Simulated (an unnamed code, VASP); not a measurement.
## Si3C in VASP and in the unnamed code

```
Si C
1.0
     2.74565    0.00000    0.00000
     0.00000    2.74565    0.00000
     0.00000    0.00000    6.16589
Si C
3 1
Direct
  0.00000 0.00000 0.00000
  0.50000 0.50000 0.30798
  0.50000 0.50000 0.69202
  0.00000 0.00000 0.50000
```

Alike in both runs: functional PBE; k mesh 16 × 16 × 8; occupations gaussian, width 0.1 eV; no spin polarisation.

The unnamed code relaxed the structure, and its values are those at the end. VASP's run is a single point on that final structure, the one shown.

```csv
,VASP,unnamed code
version,VASP 6.6.1,unnamed code
potentials or method,"VASP PAW PBE potentials, release 64 (Si, C)","scalar-relativistic, plane waves, PAW"
plane-wave cutoff (eV),520,420
valence electrons in the cell,16,16
```

|  | VASP | unnamed code | unnamed code less VASP |
| --- | --- | --- | --- |
| gap on the k mesh at the Fermi level (eV) | none | none | - |
| pressure (GPa) | 0.0 | 0.0 | -0.01 |

A gap of «none» marks a metal or a gap that the smearing closes.

Time and hardware:

|  | VASP | unnamed code |
| --- | --- | --- |
| wall time | not given | 46 s |
| run on | 1 core | 1 thread |
| processor | Intel Xeon 6975P-C (Granite Rapids) | Intel Xeon at 2.7 GHz |
| launch command | `mpirun -np 1 vasp_std > vasp.out` | `dft run input.yaml --threads 1 --pin off --max-ram 2560MiB --backend cpu --events-out ev --progress --plain --runs-dir out` |

Each run was timed once on a shared host, so it is rough. The unnamed code's time covers its whole relaxation, of 5 steps. The unnamed code was a development build.
